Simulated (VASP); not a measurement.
# Al2O3 (P1) in VASP: notebook

Al2O3 is run at these levels: LDA; tasks: single point.

Program: VASP 6.6.1. These are calculated values, not measurements. Logs are shortened: lines on timing, memory, paths and dates and some standing lists are left out, and cuts for length are marked.

## Step 1: The cell of the first run

The typed cell holds 20 atoms: a = 9.010 Å, b = 9.010 Å, c = 9.010 Å, α = 30.40°, β = 30.40°, γ = 30.40°.

## Step 2: Single point, LDA

The input, INCAR:

```
PREC = Accurate
ENCUT = 520
EDIFF = 1E-6
ISMEAR = -1
SIGMA = 0.3
LREAL = Auto
LASPH = True
NELM = 100
ALGO = Normal
ISIF = 2
LWAVE = False
LCHARG = False
GGA = CA
NBANDS = 64
```

The input, KPOINTS:

```
regular mesh
0
Gamma
  3 3 3
```

The input, POSCAR:

```
Al2O3
1.0
   -2.3621000000     -1.3637590000      8.5873330000
    2.3621000000     -1.3637590000      8.5873330000
    0.0000000000      2.7275180000      8.5873330000
Al O
8 12
Direct
    0.1714632993      0.2342887512      0.1193935331
    0.0135329395      0.1047653175      0.1016419736
    0.3232147245      0.3742286528      0.2838275248
    0.3706106189      0.4521482338      0.4576852619
    0.6429117663      0.7346521668      0.6566648549
    0.5932288366      0.6242182104      0.5327936855
    0.8117743032      0.8524161050      0.8127369451
    0.9274351038      0.9733688069      0.8731888994
    0.3048874964      0.9946974113      0.5802420421
    0.6245570124      0.3504788616      0.8995042190
    0.9325083051      0.6786240496      0.2904825006
    0.1649744353      0.6159714295      0.8488383767
    0.8502289567      0.2511433973      0.5257917492
    0.5761592029      0.8932499273      0.1559732790
    0.8241229791      0.4483979887      0.1124142618
    0.0621440183      0.8423819421      0.4703013579
    0.4252414058      0.1390130497      0.8170824508
    0.6154887016      0.1183463283      0.3999512108
    0.3306221524      0.7380985505      0.0516504298
    0.0304610711      0.4089801854      0.6917248460
```

Potentials or basis: VASP PAW LDA potentials, release 64 (Al, O).

On the command line:

```bash
$ cat potpaw_LDA.64/Al/POTCAR potpaw_LDA.64/O/POTCAR > POTCAR
$ mpirun -np 1 vasp_std > vasp.out
```

OUTCAR:

```text
PREC = Accurate
   ENCUT = 520
   EDIFF = 1E-6
   ISMEAR = -1
   LREAL = Auto
   LASPH = True
   NELM = 100
   ISIF = 2
   GGA = CA

 ion  position               nearest neighbor table
   1  0.171  0.234  0.119-  12 1.79  15 1.80  17 1.81  13 1.93  14 1.96  16 2.19   7 2.63   2 2.64
                             7 2.72   7 2.93   4 3.17   6 3.30   6 3.33
   2  0.014  0.105  0.102-  18 1.81  19 1.83  20 1.86  15 1.90  16 2.00  17 2.15   1 2.64   4 2.76
                             4 2.77   4 2.80   5 2.99   3 3.24   5 3.25   5 3.25
   3  0.323  0.374  0.284-  11 1.78   9 1.82  19 1.85  18 1.86  10 1.86  20 2.10   4 2.59   5 2.68
                             5 2.73   5 2.89   8 3.23   2 3.24   8 3.26   8 3.28   6 3.33
   4  0.371  0.452  0.458-  17 1.81  16 1.84  18 1.86  20 1.87  15 2.10  19 2.14   3 2.59   2 2.76
                             2 2.77   2 2.80   7 3.06   1 3.17   7 3.21   5 3.36   7 3.36
   5  0.643  0.735  0.657-  18 1.76  19 1.83  20 1.88  11 1.92   9 1.94  10 2.02   6 2.45   3 2.68
                             3 2.73   3 2.89   2 2.99   2 3.25   2 3.25   4 3.36
   6  0.593  0.624  0.533-  13 1.83  10 1.85  14 1.87  11 1.89   9 1.91  12 2.04   5 2.45   8 2.70
                             8 2.74   8 2.76   1 3.30   1 3.33   3 3.33
   7  0.812  0.852  0.813-  16 1.66  17 1.80  15 1.85  14 1.87  12 1.91  13 2.07   8 2.56   1 2.63
                             1 2.72   1 2.93   4 3.06   4 3.21   4 3.36
   8  0.927  0.973  0.873-  10 1.82   9 1.83  12 1.88  13 1.95  14 1.97  11 2.01   7 2.56   6 2.70
                             6 2.74   6 2.76   3 3.23   3 3.26   3 3.28
   9  0.305  0.995  0.580-   3 1.82   8 1.83   6 1.91   5 1.94
  10  0.625  0.350  0.900-   8 1.82   6 1.85   3 1.86   5 2.02
  11  0.933  0.679  0.290-   3 1.78   6 1.89   5 1.92   8 2.01
  12  0.165  0.616  0.849-   1 1.79   8 1.88   7 1.91   6 2.04
  13  0.850  0.251  0.526-   6 1.83   1 1.93   8 1.95   7 2.07
  14  0.576  0.893  0.156-   6 1.87   7 1.87   1 1.96   8 1.97
  15  0.824  0.448  0.112-   1 1.80   7 1.85   2 1.90   4 2.10
  16  0.062  0.842  0.470-   7 1.66   4 1.84   2 2.00   1 2.19
  17  0.425  0.139  0.817-   7 1.80   4 1.81   1 1.81   2 2.15
  18  0.615  0.118  0.400-   5 1.76   2 1.81   4 1.86   3 1.86
  19  0.331  0.738  0.052-   2 1.83   5 1.83   3 1.85   4 2.14
  20  0.030  0.409  0.692-   2 1.86   4 1.87   5 1.88   3 2.10

  LATTYP: Found a trigonal (rhomboedric) cell.
 ALAT       =     9.0100856307
 COS(alpha) =     0.8625424123

  Lattice vectors:

 A1 = (  -2.3621000000,  -1.3637590000,   8.5873330000)
 A2 = (   2.3621000000,  -1.3637590000,   8.5873330000)
 A3 = (   0.0000000000,   2.7275180000,   8.5873330000)

Analysis of symmetry for initial positions (statically):
=====================================================================
 Subroutine PRICEL returns:
 Original cell was already a primitive cell.

 Routine SETGRP: Setting up the symmetry group for a
 trigonal (rhombohedral) supercell.

 Subroutine GETGRP returns: Found  1 space group operations
 (whereof  1 operations were pure point group operations)
 out of a pool of 12 trial point group operations.

The static configuration has the point symmetry C_1 .

Analysis of symmetry for dynamics (positions and initial velocities):
=====================================================================
 Subroutine PRICEL returns:
 Original cell was already a primitive cell.

 Routine SETGRP: Setting up the symmetry group for a
 trigonal (rhombohedral) supercell.

 Subroutine GETGRP returns: Found  1 space group operations
 (whereof  1 operations were pure point group operations)
 out of a pool of 12 trial point group operations.

The dynamic configuration has the point symmetry C_1 .

 Subroutine INISYM returns: Found  1 space group operations
 (whereof  1 operations are pure point group operations),
 and found     1 'primitive' translations

----------------------------------------------------------------------------------------

                                     Primitive cell

  volume of cell :     165.9761

  direct lattice vectors                    reciprocal lattice vectors
    -2.362100000 -1.363759000  8.587333000    -0.211676051 -0.122211231  0.038816864
     2.362100000 -1.363759000  8.587333000     0.211676051 -0.122211231  0.038816864
     0.000000000  2.727518000  8.587333000     0.000000000  0.244422463  0.038816864

  length of vectors
     9.010085631  9.010085631  9.010085599     0.247485524  0.247485524  0.247485533

  position of ions in fractional coordinates (direct lattice)
     0.171463299  0.234288751  0.119393533
     0.013532940  0.104765317  0.101641974
     0.323214724  0.374228653  0.283827525
     0.370610619  0.452148234  0.457685262
     0.642911766  0.734652167  0.656664855
     0.593228837  0.624218210  0.532793686
[... 12 lines left out ...]
     0.330622152  0.738098550  0.051650430
     0.030461071  0.408980185  0.691724846

[... 84 lines left out ...]
   NUPDOWN=      -1.0000    fix difference up-down
   EMIN   =  10.00;   EMAX   =-10.00  energy-range for DOS
   EFERMI =   0.00;   METHOD = LEGACY
   ISMEAR =    -1;   SIGMA  =   0.30  broadening in eV -4-tet -1-fermi 0-gaus
   EFERMI_NEDOS =   21; number of points for ismear=-14 and -15
   IALGO  =     38    algorithm
   IMIX   =      4    mixing-type and parameters
     AMIX     =   0.40;   BMIX     =  1.00
     AMIX_MAG =   1.60;   BMIX_MAG =  1.00
  volume/ion in A,a.u.               =       8.30        56.00
  Fermi-wavevector in a.u.,A,eV,Ry     =   1.364007  2.577600 25.313863  1.860516
  Thomas-Fermi vector in A             =   2.490361
   LORBIT       =      0    0 simple, 1 ext, 2 COOP (PROOUT), +10 PAW based schemes
   GGA     = CA    functional components
   LHFCALC =     F    Hartree Fock is set to
   AEXX    =    0.0000 exact exchange contribution
   IVDW    =     0    specifies the selected vdW correction
   LEPSILON=     F    determine dielectric tensor
   LRPA    =     F    only Hartree local field effects (RPA)
 non-spin polarized calculation
  energy-cutoff  :      520.00
  volume of cell :      165.98
 maximum number of plane-waves:      4487
 NGX is ok and might be reduce to    70
   NGX = 33   NGY = 33   NGZ = 33

 number of electron      96.0000004 magnetization

 Free energy of the ion-electron system (eV)
  ---------------------------------------------------
  ext. energy  EPLUGINS =         0.00000000
  ---------------------------------------------------
  free energy    TOTEN  =      -163.65711517 eV

  energy without entropy =     -163.65688319  energy(sigma->0) =     -163.65699918

 E-fermi :   9.8909     XC(G=0): -12.2704

 val. band max:        6.5895138442   @ k =   0.0000   0.0000   0.0000
 cond. band min:      12.3321346336   @ k =   0.0000   0.0000   0.0000
 fundamental gap:      5.7426207894
 Fermi energy:         9.8909456028

 k-point     1 :       0.0000    0.0000    0.0000
  band No.  band energies     occupation
      1     -13.4123      2.00000
      2     -12.2015      2.00000
      3     -12.1091      2.00000
      4     -11.0287      2.00000
      5     -10.6142      2.00000
      6     -10.5430      2.00000
[... 52 lines left out ...]
     59      17.7752      0.00000
     60      17.9820      0.00000

 k-point     2 :       0.3333   -0.0000   -0.0000
  band No.  band energies     occupation
      1     -12.9403      2.00000
      2     -11.9557      2.00000
      3     -11.7776      2.00000
      4     -11.3172      2.00000
      5     -11.0234      2.00000
      6     -10.8283      2.00000
[... 52 lines left out ...]
     59      17.3268      0.00000
     60      17.4702      0.00000

 k-point     3 :      -0.0000    0.3333   -0.0000
  band No.  band energies     occupation
      1     -12.9259      2.00000
      2     -12.0129      2.00000
      3     -11.7085      2.00000
      4     -11.3489      2.00000
      5     -10.9402      2.00000
      6     -10.7805      2.00000
[... 629 lines left out ...]
      6     -10.8024      2.00000
[... 52 lines left out ...]
     59      17.2783      0.00000
     60      17.6098      0.00000

 k-point    14 :       0.3333    0.3333   -0.3333
  band No.  band energies     occupation
      1     -12.9086      2.00000
      2     -12.1861      2.00000
      3     -11.6657      2.00000
      4     -11.1955      2.00000
      5     -10.8489      2.00000
      6     -10.7072      2.00000
[... 52 lines left out ...]
     59      17.3084      0.00000
     60      17.4814      0.00000
 [bands above 60 left out]

------------------------ aborting loop because EDIFF is reached ----------------------------------------

  FORCE on cell =-STRESS in cart. coord.  units (eV):
  Direction    XX          YY          ZZ          XY          YZ          ZX
  --------------------------------------------------------------------------------------
  -------------------------------------------------------------------------------------
  Total        5.8891472      5.5651369      9.7937872      0.8870125     -0.3386969      1.0658187
  in kB       56.8483064     53.7206147     94.5400399      8.5623867     -3.2694620     10.2884145
  external PRESSURE =      68.3696537 kB  Pullay stress =       0.0000000 kB

 VOLUME and BASIS-vectors are now :
 -----------------------------------------------------------------------------
  energy-cutoff  :      520.00
  volume of cell :      165.98
      direct lattice vectors                 reciprocal lattice vectors
    -2.362100000 -1.363759000  8.587333000    -0.211676051 -0.122211231  0.038816864
     2.362100000 -1.363759000  8.587333000     0.211676051 -0.122211231  0.038816864
     0.000000000  2.727518000  8.587333000     0.000000000  0.244422463  0.038816864

 POSITION                                       TOTAL-FORCE (eV/Angst)
 -----------------------------------------------------------------------------------
      0.14840     -0.22770      4.50960        -0.883912      2.165456      2.062187
      0.21550      0.11590      1.88870        -0.351988     -1.142822      1.055708
      0.12050     -0.17700      8.42650         0.433661      0.804943     -0.859906
      0.19260      0.12630     10.99560         0.115045     -0.767082      1.453961
      0.21670     -0.08760     17.46860        -1.382787      0.781453      0.569353
      0.07320     -0.20710     15.02990         0.447956      0.091754     -3.577343
[... 12 lines left out ...]
      0.96250     -1.31660      9.62100        -0.916688      0.497836      1.254481
      0.89410      1.28740      9.71370         0.626040      0.114515     -0.217849
 -----------------------------------------------------------------------------------
    total drift:                               -0.000141     -0.000327      0.000607

  FREE ENERGIE OF THE ION-ELECTRON SYSTEM (eV)
  ---------------------------------------------------
  free  energy   TOTEN  =      -163.6571151747 eV

  energy  without entropy=     -163.6568831865  energy(sigma->0) =     -163.65699918
```

It took 15 min on 1 thread of AMD EPYC 9R45 (Zen 5), shared host; peak memory 0.51 GiB.

Results:

```yaml
Free_energy: -163.6571 eV
Pressure: 6.8 GPa
Largest_force: 5.366 eV/Å
Band_gap_on_the_k_mesh: 5.74 eV, direct
```

Forces in eV/Å, atoms in the order of the input:
```
Al  -0.884  2.165  2.062
Al  -0.352 -1.143  1.056
Al   0.434  0.805 -0.860
Al   0.115 -0.767  1.454
Al  -1.383  0.781  0.569
Al   0.448  0.092 -3.577
Al   1.120  1.699  1.550
Al   0.100  0.589 -0.278
O   -1.148  0.554 -0.247
O    1.174  0.275  1.377
O    1.406 -0.032 -2.010
O   -0.562 -1.191  1.195
O   -1.532  0.444  0.710
O    1.596  0.038  0.774
O    1.641  1.116 -2.040
O   -2.179 -4.287 -2.380
O    0.872  0.317 -0.669
O   -0.575 -2.065  0.277
O   -0.917  0.498  1.254
O    0.626  0.115 -0.218
```

Stress tensor (GPa, compression positive):
```
 5.68  0.86  1.03
 0.86  5.37 -0.33
 1.03 -0.33  9.45
```

Caveat: the k points lie up to 0.52 Å⁻¹ apart; forces of over 1 eV/Å act on the atoms, so gaps and moduli don't describe the material at rest. A k mesh can miss the band edges.

## Step 3: Single point, LDA

The input, INCAR:

```
SYSTEM = Al2O3
PREC     = Accurate       ! precision mode
ENCUT    = 520            ! plane-wave cutoff, eV
EDIFF    = 1E-6           ! SCF threshold, eV
ISMEAR   = -1             ! smearing method
SIGMA    = 0.3            ! smearing width, eV
LREAL    = Auto         
LASPH    = .TRUE.         ! aspherical terms in the spheres
NELM     = 100            ! most SCF steps
ALGO     = Normal         ! electronic algorithm
ISIF     = 2              ! what is computed and relaxed
LWAVE    = .FALSE.        ! write WAVECAR
LCHARG   = .TRUE.         ! write CHGCAR
LELF     = .TRUE.         ! ELF
LVHAR    = .TRUE.       
NBANDS   = 64             ! bands
```

The input, KPOINTS:

```
Automatic mesh
0
G
  3 3 3
  0 0 0
```

The input, POSCAR:

```
Al2O3
1.0
   -2.3621000000     -1.3637590000      8.5873330000
    2.3621000000     -1.3637590000      8.5873330000
    0.0000000000      2.7275180000      8.5873330000
Al O
8 12
Direct
    0.1907796993      0.2168158536      0.1389769394
    0.1290731076      0.1303431639     -0.0023166575
    0.3571409516      0.3736940187      0.2814583692
    0.4692872104      0.4696682273      0.3543914023
    0.6967379222      0.7447883858      0.5999573518
    0.5782798742      0.6310295461      0.5055536227
    0.8396099905      0.9048908846      0.7561008833
    0.9633381935      0.9696884750      0.8758081583
    0.3578224812      0.9725297332      0.5550760088
    0.7292377489      0.3486442092      0.8544292728
    0.9825939894      0.6889993067      0.2453697471
    0.1523592043      0.6369280202      0.8679677113
    0.9010876163      0.2423940809      0.5319977561
    0.5508640737      0.9695593025      0.1503165380
    0.8271861317      0.5103917539      0.1054196085
    0.1326254866      0.8759471072      0.3923163667
    0.4787329409      0.1805237203      0.7469308012
    0.7067536039      0.1408165140      0.3100186236
    0.4294310682      0.6962275629      0.0289373302
    0.0787608774      0.4518610848      0.6496164192
```

Potentials or basis: VASP PAW LDA potentials, release 64 (Al, O).

On the command line:

```bash
$ cat potpaw_LDA.64/Al/POTCAR potpaw_LDA.64/O/POTCAR > POTCAR
$ mpirun -np 1 vasp_std > vasp.out
```

Wall time 16 min (1 thread of AMD EPYC 9R45 (Zen 5), shared host); peak memory 0.5 GiB.

Results (log left out):

```yaml
Free_energy: -161.3304 eV
Pressure: 9.6 GPa
Largest_force: 4.578 eV/Å
Band_gap_on_the_k_mesh: 4.65 eV, direct
```

Forces on the atoms (eV/Å):
```
Al   0.972 -0.668  3.140
Al  -0.582  2.224 -1.367
Al  -0.087 -0.987 -3.389
Al   0.926  0.465  3.473
Al  -1.696  0.821  0.122
Al   0.446  2.090  3.120
Al  -1.815  1.430  2.030
Al   1.470  0.089  1.872
O   -0.354 -0.212  3.051
O    1.823  1.865 -1.229
O   -0.476  0.359  0.179
O   -2.572 -2.349 -0.705
O   -0.778  0.002 -3.311
O    0.082 -2.445 -2.424
O    0.352  0.785 -3.796
O   -0.473 -2.053  0.181
O    2.006  1.512 -0.501
O   -2.206  1.530  0.044
O    3.624 -2.595  1.043
O   -0.660 -1.862 -1.533
```

Stress tensor (GPa, compression positive):
```
 9.02 -3.62 -3.08
-3.62  8.44  2.54
-3.08  2.54 11.32
```

Levels at points of the mesh, in eV from the valence-band top:
| k point | band 45 | band 46 | band 47 | band 48 | band 49 | band 50 | band 51 | band 52 |
| --- | --- | --- | --- | --- | --- | --- | --- | --- |
| (0.00, 0.00, 0.00) | -1.27 | -0.86 | -0.37 | 0.00 | 4.65 | 6.76 | 7.10 | 7.70 |

Caveat: the k points lie up to 0.52 Å⁻¹ apart; forces of over 1 eV/Å act on the atoms, so gaps and moduli don't describe the material at rest.

## Step 4: Single point, LDA

The input, INCAR:

```
PREC = Accurate
ENCUT = 520
EDIFF = 1E-7
ISMEAR = -1
SIGMA = 0.3
LREAL = Auto
LASPH = True
NELM = 80
ALGO = Normal
ISIF = 2
LWAVE = False
LCHARG = False
NBANDS = 64
```

The input, KPOINTS:

```
Automatic mesh
0
Gamma
  3 3 3
```

The input, POSCAR:

```
Al2O3
1.0
   -2.3621000000     -1.3637590000      8.5873330000
    2.3621000000     -1.3637590000      8.5873330000
    0.0000000000      2.7275180000      8.5873330000
Al O
8 12
Direct
    0.2700648817      0.1494095326      0.1705807286
    0.1529266743      0.0316786323      0.0752541865
    0.3769002014      0.3298657829      0.3527597148
    0.5262930593      0.4217250901      0.4225703674
    0.7778697981      0.6392219847      0.6990134154
    0.5897149767      0.6406442346      0.5718068396
    0.9356151540      0.8334179566      0.7740498233
    0.9962011338      0.9141978316      0.9605156713
    0.3679308727      0.9848395557      0.6051482874
    0.7022207332      0.3099003404      0.9259661066
    1.0347771996      0.6984662898      0.2638026249
    0.2736322139      0.5668882149      0.8544644983
    0.9967149672      0.2106771195      0.4742010226
    0.6212983724      0.9136653340      0.1872473689
    0.9380505155      0.4379446775      0.0908979623
    0.2340997650      0.8703133038      0.3416121406
    0.5880636706      0.1053576040      0.7477712353
    0.7658603379      0.0324028213      0.3812765187
    0.5477456511      0.6314423617      0.0492492681
    0.1439699636      0.3795230731      0.6960241289
```

On the command line:

```bash
$ cat potpaw_LDA.64/Al/POTCAR potpaw_LDA.64/O/POTCAR > POTCAR
$ mpirun -np 1 vasp_std > vasp.out
```

Run time: 15 min. Hardware: 1 thread of AMD EPYC 9R45 (Zen 5), shared host; peak memory 0.51 GiB.

Results (log left out):

| Item | Value |
| --- | --- |
| Free energy | -157.4259 eV |
| Pressure | 19.6 GPa |
| Largest force | 9.485 eV/Å |
| Band gap on the k mesh | 3.87 eV, direct |

Forces on the atoms (eV/Å):
```
Al   0.579 -7.527  1.294
Al  -0.668  0.276  2.880
Al  -1.396 -3.374  0.605
Al   0.504 -3.479  0.265
Al   1.243 -1.098 -2.261
Al  -3.249  0.284 -0.377
Al  -1.006 -0.040  1.684
Al   1.390 -2.998 -4.230
O   -2.306  3.684 -1.700
O    2.986 -2.227  2.681
O   -3.417  3.419 -0.456
O    1.713  0.253  0.191
O    3.294  7.372  4.977
O   -2.168 -2.073 -0.744
O    1.741 -0.301 -2.439
O   -3.934  5.060 -3.873
O    0.834  2.947  1.166
O    2.190 -0.896  3.089
O    3.372  2.690 -1.614
O   -1.702 -1.971 -1.140
```

Stress tensor (GPa, compression positive):
```
17.55  2.38  0.75
 2.38 22.30  5.01
 0.75  5.01 18.94
```

Levels at points of the mesh, in eV from the valence-band top:
```
           k point  band 44  band 45  band 46  band 47  band 48  band 49  band 50  band 51  band 52  band 53
(0.00, 0.00, 0.00)    -1.39    -1.37    -0.84    -0.78     0.00     3.87     6.11     6.33     6.97     7.60
```

Caveat: the k points lie up to 0.52 Å⁻¹ apart; forces of over 1 eV/Å act on the atoms, so gaps and moduli don't describe the material at rest. A hybrid or GW would open this gap; LDA tends to underestimate it.
